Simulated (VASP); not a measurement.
Set up this calculation in VASP 6.6.1, as the native input.

```yaml
Task: single point
Functional: LDA
Potentials_or_basis: VASP PAW LDA potentials, release 64 (Te, Pt)
Cutoff: 500 eV
k_mesh: 12 × 12 × 8
Occupations: gaussian, width 0.15 eV
Spin: no spin polarisation
Dipole_correction: no
Further_INCAR_settings: ALGO = Normal; EDIFF = 1e-06; NBANDS = 24
```

The structure of TePt lies in POSCAR:

```
TePt
1.0
    4.1982985890      0.0000000000      0.0000000000
   -2.0991492945      3.6358332308      0.0000000000
    0.0000000000      0.0000000000      5.5040740100
Te Pt
2 2
Direct
    0.2804547695      0.6666666667      0.2500000000
    0.7195452305      0.3333333333      0.7500000000
   -0.0787700048      0.0000000000      0.0000000000
    0.0787700048      0.0000000000      0.5000000000
```

This cell differs from its parent crystal: atoms displaced along several vibrational modes.

These files were run (other wordings do the same):

INCAR

```
SYSTEM = TePt
PREC     = Accurate       ! precision mode
ENCUT    = 500            ! plane-wave cutoff, eV
EDIFF    = 1E-6           ! SCF threshold, eV
ISMEAR   = 0              ! smearing method
SIGMA    = 0.15           ! smearing width, eV
LREAL    = .False.        ! projectors in reciprocal space
LASPH    = .True.         ! aspherical terms in the spheres
NELM     = 120            ! most SCF steps
ALGO     = Normal         ! electronic algorithm
ISIF     = 2              ! what is computed and relaxed
LWAVE    = .False.        ! write WAVECAR
LCHARG   = .False.        ! write CHGCAR
NBANDS   = 24             ! bands
GGA_COMPAT= .False.
```

KPOINTS

```
Automatic mesh
0
Gamma
  12 12 8
  0 0 0
```

Potentials or basis: VASP PAW LDA potentials, release 64 (Te, Pt).

Run with:

```console
$ cat potpaw_LDA.64/Te/POTCAR potpaw_LDA.64/Pt/POTCAR > POTCAR
$ mpirun -np 1 vasp_std > vasp.out
```

It gave:

```json
{
 "Pressure": "6.9 GPa",
 "Largest force": "2.782 eV/Å",
 "Band gap on the k mesh": "zero (bands 16 and 17 overlap by 0.98 eV)"
}
```

Caveat: the cell differs from its parent crystal (atoms displaced along several vibrational modes); the stress differs along the axes, from 5 to 10 GPa; spin-orbit coupling is left out, which moves the levels of the heavy elements; forces of over 1 eV/Å act on the atoms, so gaps and moduli don't describe the material at rest.

Run time: 8.7 min on 1 thread of Oxide Virtual Turin-like Processor (shared host), peak memory 0.63 GiB.
